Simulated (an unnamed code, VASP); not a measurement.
## La: VASP beside the unnamed code

The input INCAR:

```
SYSTEM = La
ALGO = Normal
EDIFF = 1E-8
ENCUT = 520
ISIF = 2
ISMEAR = -1
LASPH = .TRUE.
LCHARG = .FALSE.
LEFG = .TRUE.
LREAL = .FALSE.
LWAVE = .FALSE.
NBANDS = 12
NELM = 80
PREC = Accurate
SIGMA = 0.08
```

Contents of KPOINTS:

```
k-points
0
G
  13 13 13
  0 0 0
```

Contents of POSCAR:

```
La
1.0
    0.0000000000      2.6410547414      2.6410547414
    2.6410547414      0.0000000000      2.6410547414
    2.6410547414      2.6410547414      0.0000000000
La
1
Direct
    0.0000000000      0.0000000000      0.0000000000
```

Input for the unnamed code:

```yaml
crystal:
  lattice:
    - [0.0, 2.6410547414, 2.6410547414]
    - [2.6410547414, 0.0, 2.6410547414]
    - [2.6410547414, 2.6410547414, 0.0]
  atoms:
    - { symbol: La, position: [0.0, 0.0, 0.0] }
kpoints:
  mp_grid: { grid: [13, 13, 13] }
  band_path:
    path:
      - [0.0, 0.0, 0.0]
      - [0.5, 0.0, 0.5]
      - [0.625, 0.25, 0.625]
      - [0.375, 0.375, 0.75]
      - [0.0, 0.0, 0.0]
      - [0.5, 0.5, 0.5]
      - [0.5, 0.25, 0.75]
      - [0.5, 0.0, 0.5]
    npoints: 5
scf:
  occupations: { method: fermi_dirac, width: 0.08 }
hamiltonian:
  xc: lda
  pseudopotentials: { kind: paw }
output:
  forces: true
  stress: true
  eigenvalues: true
  efg: { contact_densities: true }
  write_density: true
  write_potential: true
  elf: true
  volumetric_format: npy
```

Alike in both runs: task electric field gradients; functional LDA; k mesh 13 × 13 × 13; occupations fermi-dirac, width 0.08 eV; no spin polarisation.

|  | VASP | unnamed code |
| --- | --- | --- |
| version | VASP 6.6.1 | unnamed code |
| potentials or method | VASP PAW LDA potentials, release 64 (La) | PAW with the unnamed code's default frozen-core files, scalar-relativistic |
| plane-wave cutoff (eV) | 520 | 420 |
| valence electrons in the cell | 11 | 11 |

|  | VASP | unnamed code | unnamed code less VASP |
| --- | --- | --- | --- |
| pressure (GPa) | -3.5 | -3.5 | +0.06 |

LDA's correlation is that of Perdew and Zunger in VASP and of Perdew and Wang (1992) in the unnamed code.

Neither program's run includes spin-orbit coupling.

How long it took:

|  | VASP | unnamed code |
| --- | --- | --- |
| wall time | not given | 4.9 s |
| run on | 1 core | 1 thread |
| processor | Intel Xeon Platinum 8124M (Skylake/Cascade Lake) | not recorded |
| launch command | `mpirun -np 1 vasp_std > vasp.out` | `dft run input.yaml --threads 1 --pin off --max-ram 2048MiB --backend cpu --events-out ev --progress --plain --runs-dir out` |

Each time is that of a single run on a shared host, so it is rough. A run may also have computed things that aren't shown. The unnamed code was a development build. These times show the scale of the cost.
